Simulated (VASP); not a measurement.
# Ta in VASP: single point with PBE+D3(BJ)

Aim: the single point of Ta with PBE+D3(BJ).

Everything below comes from runs of VASP 6.6.1. Logs are shortened: lines on timing, memory, paths and dates and some standing lists are left out, and cuts for length are marked.

## (1) The cell of the first run

The cell holds a slab with vacuum, 16 atoms: a = 6.570 Å, b = 6.570 Å, c = 21.910 Å, α = 90.00°, β = 90.00°, γ = 90.00°.

## (2) Single point, PBE+D3(BJ)

Input file INCAR:

```
PREC = Accurate
ENCUT = 400
EDIFF = 1E-6
ISMEAR = 0
SIGMA = 0.1
LREAL = F
LASPH = T
NELM = 120
ALGO = Normal
ISIF = 2
LWAVE = F
LCHARG = F
LDIPOL = T
IDIPOL = 3
DIPOL = 0.5 0.5 0.294
GGA = PE
IVDW = 12
NBANDS = 102
GGA_COMPAT = F
NELMDL = -8
```

Input file KPOINTS:

```
regular mesh
0
Gamma
  4 4 1
```

Input file POSCAR:

```
Ta
1.0
    6.5699959905      0.0000000000      0.0000000000
    0.0000000000      6.5699959905      0.0000000000
    0.0000000000      0.0000000000     21.9099229040
Ta
16
Direct
    0.2500000000      0.2500000000      0.1825656812
    0.2500000000      0.7500000000      0.1825656812
    0.7500000000      0.2500000000      0.1825656812
    0.7500000000      0.7500000000      0.1825656812
    0.0000000000      0.0000000000      0.2575316683
    0.0000000000      0.5000000000      0.2575316683
    0.5000000000      0.0000000000      0.2575316683
    0.5000000000      0.5000000000      0.2575316683
    0.2500000000      0.2500000000      0.3326484497
    0.2500000000      0.7500000000      0.3326484497
    0.7500000000      0.2500000000      0.3326484497
    0.7500000000      0.7500000000      0.3326484497
    0.0000000000      0.0000000000      0.4020973941
    0.0000000000      0.5000000000      0.4020973941
    0.5000000000      0.0000000000      0.4020973941
    0.5000000000      0.5000000000      0.4020973941
```

Potentials or basis: VASP PAW PBE potentials, release 64 (Ta_pv).

The run is started by

```bash
$ cat potpaw_PBE.64/Ta_pv/POTCAR > POTCAR
$ mpirun -np 1 vasp_std > vasp.out
```

OUTCAR:

```text
PREC = Accurate
   ENCUT = 400
   EDIFF = 1E-6
   ISMEAR = 0
   LREAL = F
   LASPH = T
   NELM = 120
   ISIF = 2
   GGA = PE
   IVDW = 12
   NELMDL = -8
 IVDW          = 12

 ion  position               nearest neighbor table
   1  0.250  0.250  0.183-   5 2.84   6 2.84   7 2.84   8 2.84   2 3.28   3 3.28   2 3.28   3 3.28
                             9 3.29
   2  0.250  0.750  0.183-   5 2.84   6 2.84   7 2.84   8 2.84   1 3.28   4 3.28   1 3.28   4 3.28
                            10 3.29
   3  0.750  0.250  0.183-   5 2.84   6 2.84   7 2.84   8 2.84   1 3.28   4 3.28   4 3.28   1 3.28
                            11 3.29
   4  0.750  0.750  0.183-   5 2.84   6 2.84   7 2.84   8 2.84   2 3.28   3 3.28   3 3.28   2 3.28
                            12 3.29
   5  0.000  0.000  0.258-   1 2.84   2 2.84   3 2.84   4 2.84   9 2.85  10 2.85  11 2.85  12 2.85
                            13 3.17   7 3.28   6 3.28   6 3.28   7 3.28
   6  0.000  0.500  0.258-   1 2.84   2 2.84   3 2.84   4 2.84   9 2.85  10 2.85  11 2.85  12 2.85
                            14 3.17   8 3.28   5 3.28   5 3.28   8 3.28
   7  0.500  0.000  0.258-   1 2.84   2 2.84   3 2.84   4 2.84   9 2.85  10 2.85  11 2.85  12 2.85
                            15 3.17   8 3.28   5 3.28   8 3.28   5 3.28
   8  0.500  0.500  0.258-   1 2.84   2 2.84   3 2.84   4 2.84   9 2.85  10 2.85  11 2.85  12 2.85
                            16 3.17   7 3.28   6 3.28   7 3.28   6 3.28
   9  0.250  0.250  0.333-  13 2.78  14 2.78  15 2.78  16 2.78   5 2.85   6 2.85   7 2.85   8 2.85
[... 22 lines left out ...]
 A1 = (   6.5699959905,   0.0000000000,   0.0000000000)
 A2 = (   0.0000000000,   6.5699959905,   0.0000000000)
 A3 = (   0.0000000000,   0.0000000000,  21.9099229040)

Analysis of symmetry for initial positions (statically):
=====================================================================
 Subroutine PRICEL returns following result:

  LATTYP: Found a simple tetragonal cell.
 ALAT       =     3.2849979952
 C/A-ratio  =     6.6696914079

  Lattice vectors:

 A1 = (   3.2849979952,   0.0000000000,   0.0000000000)
 A2 = (   0.0000000000,   3.2849979952,   0.0000000000)
 A3 = (   0.0000000000,   0.0000000000,  21.9099229040)

   4 primitive cells build up your supercell.

 Routine SETGRP: Setting up the symmetry group for a
 simple tetragonal supercell.

 Subroutine GETGRP returns: Found  8 space group operations
 (whereof  8 operations were pure point group operations)
 out of a pool of 16 trial point group operations.

The static configuration has the point symmetry C_4v.

Analysis of symmetry for dynamics (positions and initial velocities):
=====================================================================
 Subroutine PRICEL returns following result:

[... 122 lines left out ...]
   IMIX   =      4    mixing-type and parameters
     AMIX     =   0.40;   BMIX     =  1.00
     AMIX_MAG =   1.60;   BMIX_MAG =  1.00
  volume/ion in A,a.u.               =      59.11       398.88
  Fermi-wavevector in a.u.,A,eV,Ry     =   0.934664  1.766258 11.885998  0.873596
  Thomas-Fermi vector in A             =   2.061492
   LORBIT       =      0    0 simple, 1 ext, 2 COOP (PROOUT), +10 PAW based schemes
   GGA     = PE    functional components
   LHFCALC =     F    Hartree Fock is set to
   AEXX    =    0.0000 exact exchange contribution
   IVDW    =    12    specifies the selected vdW correction
   LEPSILON=     F    determine dielectric tensor
   LRPA    =     F    only Hartree local field effects (RPA)
 non-spin polarized calculation
 Gauss-broadening in eV      SIGMA  =   0.10
  energy-cutoff  :      400.00
  volume of cell :      945.74
 maximum number of plane-waves:     17218
 NGX is ok and might be reduce to    48

 dipolmoment           0.000000      0.000000      0.020768 electrons x Angstroem

 number of electron     176.0000064 magnetization

 dipolmoment           0.000000      0.000000     -0.032316 electrons x Angstroem

 Free energy of the ion-electron system (eV)
  ---------------------------------------------------
  ext. energy  EPLUGINS =         0.00000000
  ---------------------------------------------------
  free energy    TOTEN  =      -174.14841264 eV

  energy without entropy =     -174.05681636  energy(sigma->0) =     -174.10261450

 E-fermi :  -0.7548     XC(G=0):  -4.9209

 val. band max:       -0.7680152694   @ k =   0.0000   0.0000   0.0000
 cond. band min:      -0.7329076114   @ k =   0.5000   0.2500   0.0000
 fundamental gap:      0.0351076579
 Fermi energy:        -0.7547711550

 k-point     1 :       0.0000    0.0000    0.0000
  band No.  band energies     occupation
      1     -35.7497      2.00000
      2     -35.7497      2.00000
      3     -35.7382      2.00000
      4     -35.7382      2.00000
      5     -35.7370      2.00000
      6     -35.7370      2.00000
[... 607 lines left out ...]
     99      -0.3241      0.00000
    100      -0.3240      0.00000
 [bands above 100 left out]

------------------------ aborting loop because EDIFF is reached ----------------------------------------

 vacuum level on the upper side and lower side of the slab       (xc-potential included)        -0.124        -0.030

 Edisp (eV)   -6.54011

 E8    (eV) :    -3.5795

  FORCE on cell =-STRESS in cart. coord.  units (eV):
  Direction    XX          YY          ZZ          XY          YZ          ZX
  --------------------------------------------------------------------------------------
  -------------------------------------------------------------------------------------
  Total     -18.50065   -18.50065    -3.60575     0.00000     0.00000     0.00000
  in kB     -31.34198   -31.34198    -6.10852     0.00000     0.00000     0.00000
  external pressure =      -22.93 kB  Pullay stress =        0.00 kB

 VOLUME and BASIS-vectors are now :
 -----------------------------------------------------------------------------
  energy-cutoff  :      400.00
  volume of cell :      945.74
      direct lattice vectors                 reciprocal lattice vectors
     6.569995990  0.000000000  0.000000000     0.152207094  0.000000000  0.000000000
     0.000000000  6.569995990  0.000000000     0.000000000  0.152207094  0.000000000
     0.000000000  0.000000000 21.909922904     0.000000000  0.000000000  0.045641420

 POSITION                                       TOTAL-FORCE (eV/Angst)
 -----------------------------------------------------------------------------------
      1.64250      1.64250      4.00000         0.000000     -0.000000      0.553250
      1.64250      4.92750      4.00000        -0.000000      0.000000      0.553250
      4.92750      1.64250      4.00000         0.000000      0.000000      0.553250
      4.92750      4.92750      4.00000         0.000000      0.000000      0.553250
      0.00000      0.00000      5.64250        -0.000000     -0.000000     -0.594506
      0.00000      3.28500      5.64250        -0.000000      0.000000     -0.594506
[... 8 lines left out ...]
      3.28500      0.00000      8.80992        -0.000000     -0.000000      0.002594
      3.28500      3.28500      8.80992         0.000000     -0.000000      0.002594
 -----------------------------------------------------------------------------------
    total drift:                                0.000000      0.000000      0.000888

  FREE ENERGIE OF THE ION-ELECTRON SYSTEM (eV)
  ---------------------------------------------------
  free  energy   TOTEN  =      -180.6885269110 eV

  energy  without entropy=     -180.5969306305  energy(sigma->0) =     -180.64272877

 vacuum level on the upper side and lower side of the slab         3.111         3.180
```

OSZICAR:

```text
N       E                     dE             d eps       ncg     rms          rms(c)
DAV:   1     0.129570394078E+04    0.12957E+04   -0.88243E+04  1600   0.121E+03
DAV:   2    -0.113597317945E+03   -0.14093E+04   -0.13795E+04  1424   0.350E+02
DAV:   3    -0.190872302413E+03   -0.77275E+02   -0.74449E+02  1498   0.677E+01
DAV:   4    -0.196123810362E+03   -0.52515E+01   -0.50617E+01  1672   0.136E+01
[... 23 lines left out ...]
DAV:  28    -0.174148404621E+03   -0.38297E-05   -0.35329E-06  1072   0.472E-03    0.220E-03
DAV:  29    -0.174148406119E+03   -0.14976E-05   -0.13197E-06   832   0.364E-03    0.918E-04
DAV:  30    -0.174148409717E+03   -0.35978E-05   -0.10537E-06   888   0.214E-03    0.831E-04
DAV:  31    -0.174148412060E+03   -0.23430E-05   -0.66351E-07   820   0.155E-03    0.499E-04
DAV:  32    -0.174148412638E+03   -0.57822E-06   -0.20064E-07   796   0.101E-03
   1 F= -.18068853E+03 E0= -.18064273E+03  d E =-.915963E-01
```

Run time: 36 min. Hardware: 1 thread of Oxide Virtual Turin-like, shared host; peak memory 0.75 GiB.

Results:

| Property | Result |
| --- | --- |
| Free energy | -180.6885 eV |
| Largest force | 0.595 eV/Å |
| Band gap on the k mesh | zero (bands 88 and 89 overlap by 0.37 eV) |
| Dispersion energy per atom | -0.409 eV |

Forces in eV/Å, atoms in the order of the input:
```
Ta   0.000  0.000  0.553
Ta   0.000  0.000  0.553
Ta   0.000  0.000  0.553
Ta   0.000  0.000  0.553
Ta   0.000  0.000 -0.595
Ta   0.000  0.000 -0.595
Ta   0.000  0.000 -0.595
Ta   0.000  0.000 -0.595
Ta   0.000  0.000  0.039
Ta   0.000  0.000  0.039
Ta   0.000  0.000  0.039
Ta   0.000  0.000  0.039
Ta   0.000  0.000  0.003
Ta   0.000  0.000  0.003
Ta   0.000  0.000  0.003
Ta   0.000  0.000  0.003
```

Caveat: spin-orbit coupling is left out, which moves the levels of the heavy elements.

The gap in the log of VASP goes by the Fermi energy; the results here count the filled bands.